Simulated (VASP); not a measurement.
# Sm4TaI (P4/mmm) in VASP: relaxation of cell and atoms with PBE

Aim: the relaxation of cell and atoms of Sm4TaI with PBE.

All numbers are computed with VASP 6.6.1; they aren't measurements. Logs are shortened: lines on timing, memory, paths and dates and some standing lists are left out, and cuts for length are marked.

### Step 1. The cell of the first run

It takes space group P4/mmm (No. 123, tetragonal). The conventional cell has a = 5.182 Å, b = 5.182 Å, c = 7.451 Å, α = 90.00°, β = 90.00°, γ = 90.00°. Within 4.2 Å of Sm (site symmetry 2mm) lie 2 Ta at 3.08 Å and 2 I at 3.31 Å and 6 Sm at 3.33 to 4.12 Å. Within 4.1 Å of Ta (site symmetry 4/mmm) lie 8 Sm at 3.08 Å. Within 4.4 Å of I (site symmetry 4/mmm) lie 8 Sm at 3.31 Å.

The cell was generated, and may not be a known phase.

### Step 2. Relaxation of cell and atoms, PBE

INCAR

```
SYSTEM = Sm4TaI
  PREC = Accurate
  ENCUT = 500
  EDIFF = 1E-7
  ISMEAR = 0
  SIGMA = 0.1
  LREAL = .FALSE.
  LASPH = .TRUE.
  NELM = 200
  ALGO = Normal
  ISIF = 3
  LWAVE = .FALSE.
  LCHARG = .FALSE.
  GGA = PE
  IBRION = 2
  NSW = 100
  EDIFFG = -0.01
  GGA_COMPAT = .FALSE.
  NELMIN = 4
  LMAXMIX = 6
```

KPOINTS

```
regular mesh
0
G
  8 8 6
  0 0 0
```

POSCAR

```
Sm4TaI
1.0
    5.1816802906      0.0000000000      0.0000000000
    0.0000000000      5.1816802906      0.0000000000
    0.0000000000      0.0000000000      7.4506256680
Sm Ta I
4 1 1
Direct
    0.5000000000      0.0000000000      0.7234285589
    0.0000000000      0.5000000000      0.2765714411
    0.5000000000      0.0000000000      0.2765714411
    0.0000000000      0.5000000000      0.7234285589
    0.5000000000      0.5000000000      0.5000000000
    0.0000000000      0.0000000000      0.0000000000
```

Potentials or basis: VASP PAW PBE potentials, release 64 (Sm_3, Ta_pv, I), 4f in core.

Launch:

```console
cat potpaw_PBE.64/Sm_3/POTCAR potpaw_PBE.64/Ta_pv/POTCAR potpaw_PBE.64/I/POTCAR > POTCAR
mpirun -np 1 vasp_std > vasp.out
```

OUTCAR:

```text
SYSTEM = Sm4TaI
   PREC = Accurate
   ENCUT = 500
   EDIFF = 1E-7
   ISMEAR = 0
   LREAL = .FALSE.
   LASPH = .TRUE.
   NELM = 200
   ISIF = 3
   GGA = PE
   IBRION = 2
   NSW = 100
   EDIFFG = -0.01
   NELMIN = 4

 ion  position               nearest neighbor table
   1  0.500  0.000  0.723-   5 3.08   5 3.08   6 3.31   6 3.31   3 3.33   4 3.66   4 3.66   4 3.66
                             4 3.66
   2  0.000  0.500  0.277-   5 3.08   5 3.08   6 3.31   6 3.31   4 3.33   3 3.66   3 3.66   3 3.66
                             3 3.66
   3  0.500  0.000  0.277-   5 3.08   5 3.08   6 3.31   6 3.31   1 3.33   2 3.66   2 3.66   2 3.66
                             2 3.66
   4  0.000  0.500  0.723-   5 3.08   5 3.08   6 3.31   6 3.31   2 3.33   1 3.66   1 3.66   1 3.66
                             1 3.66
   5  0.500  0.500  0.500-   1 3.08   2 3.08   3 3.08   4 3.08   1 3.08   3 3.08   2 3.08   4 3.08

   6  0.000  0.000  0.000-   1 3.31   2 3.31   3 3.31   4 3.31   2 3.31   4 3.31   1 3.31   3 3.31

  LATTYP: Found a simple tetragonal cell.
 ALAT       =     5.1816802906
 C/A-ratio  =     1.4378783040

  Lattice vectors:

 A1 = (   5.1816802906,   0.0000000000,   0.0000000000)
 A2 = (   0.0000000000,   5.1816802906,   0.0000000000)
 A3 = (   0.0000000000,   0.0000000000,   7.4506256680)

Analysis of symmetry for initial positions (statically):
=====================================================================
 Subroutine PRICEL returns:
 Original cell was already a primitive cell.

 Routine SETGRP: Setting up the symmetry group for a
 simple tetragonal supercell.

 Subroutine GETGRP returns: Found 16 space group operations
 (whereof 16 operations were pure point group operations)
 out of a pool of 16 trial point group operations.

The static configuration has the point symmetry D_4h.

Analysis of symmetry for dynamics (positions and initial velocities):
=====================================================================
 Subroutine PRICEL returns:
 Original cell was already a primitive cell.

 Routine SETGRP: Setting up the symmetry group for a
 simple tetragonal supercell.

 Subroutine GETGRP returns: Found 16 space group operations
 (whereof 16 operations were pure point group operations)
 out of a pool of 16 trial point group operations.

The dynamic configuration has the point symmetry D_4h.

 Subroutine INISYM returns: Found 16 space group operations
 (whereof 16 operations are pure point group operations),
 and found     1 'primitive' translations

----------------------------------------------------------------------------------------

                                     Primitive cell

  volume of cell :     200.0479

  direct lattice vectors                    reciprocal lattice vectors
     5.181680291  0.000000000  0.000000000     0.192987592  0.000000000  0.000000000
     0.000000000  5.181680291  0.000000000     0.000000000  0.192987592  0.000000000
     0.000000000  0.000000000  7.450625668     0.000000000  0.000000000  0.134216916

  length of vectors
     5.181680291  5.181680291  7.450625668     0.192987592  0.192987592  0.134216916

  position of ions in fractional coordinates (direct lattice)
     0.500000000  0.000000000  0.723428559
     0.000000000  0.500000000  0.276571441
     0.500000000  0.000000000  0.276571441
     0.000000000  0.500000000  0.723428559
     0.500000000  0.500000000  0.500000000
     0.000000000  0.000000000  0.000000000

  ion indices of the primitive-cell ions
   primitive index   ion index
                 1           1
                 2           2
                 3           3
                 4           4
                 5           5
                 6           6

----------------------------------------------------------------------------------------

 KPOINTS: regular mesh

Automatic generation of k-mesh.
 Grid dimensions read from file:
 generate k-points for:    8    8    6

 Generating k-lattice:

  Cartesian coordinates                     Fractional coordinates (reciprocal lattice)
     0.024123449  0.000000000  0.000000000     0.125000000  0.000000000  0.000000000
     0.000000000  0.024123449  0.000000000     0.000000000  0.125000000  0.000000000
     0.000000000  0.000000000  0.022369486     0.000000000  0.000000000  0.166666667

  Length of vectors
     0.024123449  0.024123449  0.022369486

  Shift w.r.t. Gamma in fractional coordinates (k-lattice)
     0.000000000  0.000000000  0.000000000

 Subroutine IBZKPT returns following result:
 ===========================================

 Found     60 irreducible k-points:

 Following reciprocal coordinates:
            Coordinates               Weight
  0.000000  0.000000  0.000000      1.000000
  0.125000  0.000000  0.000000      4.000000
  0.250000  0.000000  0.000000      4.000000
  0.375000  0.000000  0.000000      4.000000
  0.500000  0.000000  0.000000      2.000000
  0.125000  0.125000  0.000000      4.000000
[... 16 lines left out ...]
  0.375000  0.125000  0.166667     16.000000
  0.500000  0.125000  0.166667      8.000000
 [... further k-points ...]
   k-points           NKPTS =     60   k-points in BZ     NKDIM =     60   number of bands    NBANDS=     37
   number of dos      NEDOS =    301   number of ions     NIONS =      6
   total plane-waves  NPLWV =  86400
   dimension x,y,z NGX =    40 NGY =   40 NGZ =   54
   dimension x,y,z NGXF=    80 NGYF=   80 NGZF=  108
   ions per type =               4   1   1
   NGX,Y,Z   is equivalent  to a cutoff of  12.83, 12.83, 12.05 a.u.
   NGXF,Y,Z  is equivalent  to a cutoff of  25.67, 25.67, 24.10 a.u.
 SYSTEM =  Sm4TaI
   PREC   = accura    normal or accurate (medium, high low for compatibility)
   ISTART =      0    job   : 0-new  1-cont  2-samecut
   ICHARG =      2    charge: 1-file 2-atom 10-const
   ISPIN  =      1    spin polarized calculation?
   LNONCOLLINEAR =      F non collinear calculations
   LSORBIT =      F    spin-orbit coupling
   LASPH  =      T    aspherical Exc in radial PAW
   ENCUT  =  500.0 eV  36.75 Ry    6.06 a.u.   9.45  9.45 13.58*2*pi/ulx,y,z
   NELM   =    200;   NELMIN=  4; NELMDL= -5     # of ELM steps
   EDIFF  = 0.1E-06   stopping-criterion for ELM
   LREAL  =      F    real-space projection
   EDIFFG = -.1E-01   stopping-criterion for IOM
   NSW    =    100    number of steps for IOM
   IBRION =      2    ionic relax: 0-MD 1-quasi-New 2-CG
   NFREE  =      1    steps in history (QN), initial steepest desc. (CG)
   ISIF   =      3    stress and relaxation
   ISYM   =      2    0-nonsym 1-usesym 2-fastsym
   POTIM  = 0.5000    time-step for ionic-motion
   TEBEG  =    0.0;   TEEND  =   0.0 temperature during run
   PSTRESS=    0.0 pullay stress
   NELECT =      62.0000    total number of electrons
   NUPDOWN=      -1.0000    fix difference up-down
   EMIN   =  10.00;   EMAX   =-10.00  energy-range for DOS
   EFERMI =   0.00;   METHOD = LEGACY
   ISMEAR =     0;   SIGMA  =   0.10  broadening in eV -4-tet -1-fermi 0-gaus
   EFERMI_NEDOS =   21; number of points for ismear=-14 and -15
   IALGO  =     38    algorithm
   IMIX   =      4    mixing-type and parameters
     AMIX     =   0.40;   BMIX     =  1.00
     AMIX_MAG =   1.60;   BMIX_MAG =  1.00
  volume/ion in A,a.u.               =      33.34       225.00
  Fermi-wavevector in a.u.,A,eV,Ry     =   1.107883  2.093596 16.699869  1.227406
  Thomas-Fermi vector in A             =   2.244403
   LORBIT       =      0    0 simple, 1 ext, 2 COOP (PROOUT), +10 PAW based schemes
   GGA     = PE    functional components
   LHFCALC =     F    Hartree Fock is set to
   AEXX    =    0.0000 exact exchange contribution
   IVDW    =     0    specifies the selected vdW correction
   LEPSILON=     F    determine dielectric tensor
   LRPA    =     F    only Hartree local field effects (RPA)
 conjugate gradient relaxation of ions
 non-spin polarized calculation
 Gauss-broadening in eV      SIGMA  =   0.10
  energy-cutoff  :      500.00
  volume of cell :      200.05
 maximum number of plane-waves:      5116
 NGX is ok and might be reduce to    40
   NGX = 19   NGY = 19   NGZ = 27

--------------------------------------- Ionic step        1  -------------------------------------------

 number of electron      61.9999999 magnetization

 Free energy of the ion-electron system (eV)
  ---------------------------------------------------
  ext. energy  EPLUGINS =         0.00000000
  ---------------------------------------------------
  free energy    TOTEN  =       -30.67537443 eV

  energy without entropy =      -30.63290522  energy(sigma->0) =      -30.65413982

------------------------ aborting loop because EDIFF is reached ----------------------------------------

  FORCE on cell =-STRESS in cart. coord.  units (eV):
  Direction    XX          YY          ZZ          XY          YZ          ZX
  --------------------------------------------------------------------------------------
  -------------------------------------------------------------------------------------
  Total        0.3041020      0.3041020      0.3975080      0.0000000     -0.0000000      0.0000000
  in kB        2.4355434      2.4355434      3.1836296      0.0000000     -0.0000000      0.0000000
  external PRESSURE =       2.6849055 kB  Pullay stress =       0.0000000 kB
[... 225 lines left out ...]
  energy  without entropy=      -30.6337838365  energy(sigma->0) =      -30.65548793

--------------------------------------- Ionic step        7  -------------------------------------------

 number of electron      62.0000000 magnetization

 Free energy of the ion-electron system (eV)
  ---------------------------------------------------
  ext. energy  EPLUGINS =         0.00000000
  ---------------------------------------------------
  free energy    TOTEN  =       -30.67726689 eV

  energy without entropy =      -30.63415390  energy(sigma->0) =      -30.65571040

 E-fermi :   3.6029     XC(G=0):  -9.4901

 val. band max:        3.6002739509   @ k =   0.0000   0.0000   0.1667
 cond. band min:       3.6042591375   @ k =   0.5000   0.5000   0.5000
 fundamental gap:      0.0039851866
 Fermi energy:         3.6029027801

 k-point     1 :       0.0000    0.0000    0.0000
  band No.  band energies     occupation
      1     -37.5457      2.00000
      2     -37.5035      2.00000
      3     -37.4910      2.00000
      4     -37.4481      2.00000
      5     -30.2485      2.00000
      6     -30.0970      2.00000
[... 949 lines left out ...]
     36       4.9577      0.00000
     37       5.2115      0.00000

 [... further k-points ...]

------------------------ aborting loop because EDIFF is reached ----------------------------------------

  FORCE on cell =-STRESS in cart. coord.  units (eV):
  Direction    XX          YY          ZZ          XY          YZ          ZX
  --------------------------------------------------------------------------------------
  -------------------------------------------------------------------------------------
  Total       -0.0197039     -0.0197039      0.0184857      0.0000000     -0.0000000      0.0000000
  in kB       -0.1564119     -0.1564119      0.1467413      0.0000000     -0.0000000      0.0000000
  external PRESSURE =      -0.0553608 kB  Pullay stress =       0.0000000 kB
[... 21 lines left out ...]
  FREE ENERGIE OF THE ION-ELECTRON SYSTEM (eV)
  ---------------------------------------------------
  free  energy   TOTEN  =       -30.6772668875 eV

  energy  without entropy=      -30.6341539048  energy(sigma->0) =      -30.65571040

 reached required accuracy - stopping structural energy minimisation
```

Wall time 18 min (1 thread of Intel Xeon 6975P-C (Granite Rapids), shared host); peak memory 0.58 GiB.

Results:

```yaml
Free_energy: -30.6773 eV
Relaxed_volume: 33.64 Å³/atom
Relaxed_cell: a = 5.189 Å, b = 5.189 Å, c = 7.496 Å, α = 90.00°, β = 90.00°, γ = 90.00°
Space_group_after_relaxing_to_0.1_Å: P4/mmm (No. 123)
Energy_gained_by_relaxing: 0.3 meV/atom
Ionic_steps: 7
Pressure_after_relaxing: 0.0 GPa
Band_gap_on_the_k_mesh: zero (bands 31 and 32 overlap by 0.57 eV)
```

The path:
| step | energy change (eV) | largest force (eV/Å) | pressure (GPa) | volume (Å³) |
| --- | --- | --- | --- | --- |
| 1 | 0.0000 | 0.0174 | 0.27 | 200.05 |
| 2 | -0.0012 | 0.0409 | -0.06 | 201.67 |
| 3 | -0.0012 | 0.0378 | -0.01 | 201.45 |
| 4 | -0.0015 | 0.0280 | -0.01 | 201.53 |
| 5 | -0.0018 | 0.0014 | 0.00 | 201.77 |
| 6 | -0.0018 | 0.0052 | 0.00 | 201.80 |
| 7 | -0.0019 | 0.0013 | -0.01 | 201.83 |

Final structure:
```xyz
6
Lattice="5.1891 0.0000 0.0000 0.0000 5.1891 0.0000 0.0000 0.0000 7.4956" Properties=species:S:1:pos:R:3 pbc="T T T"
Sm    2.5946    0.0000    5.4132
Sm    0.0000    2.5946    2.0823
Sm    2.5946    0.0000    2.0823
Sm    5.1891    2.5946    5.4132
Ta    2.5946    2.5946    3.7478
I     0.0000    0.0000    0.0000
```

Caveat: spin-orbit coupling is left out, which moves the levels of the heavy elements; the 4f electrons are frozen in the core, so they carry no moment and show no levels; the run has no spin polarisation. Spin polarisation is off, so any magnetic state and its effect on volume and gap are missing.
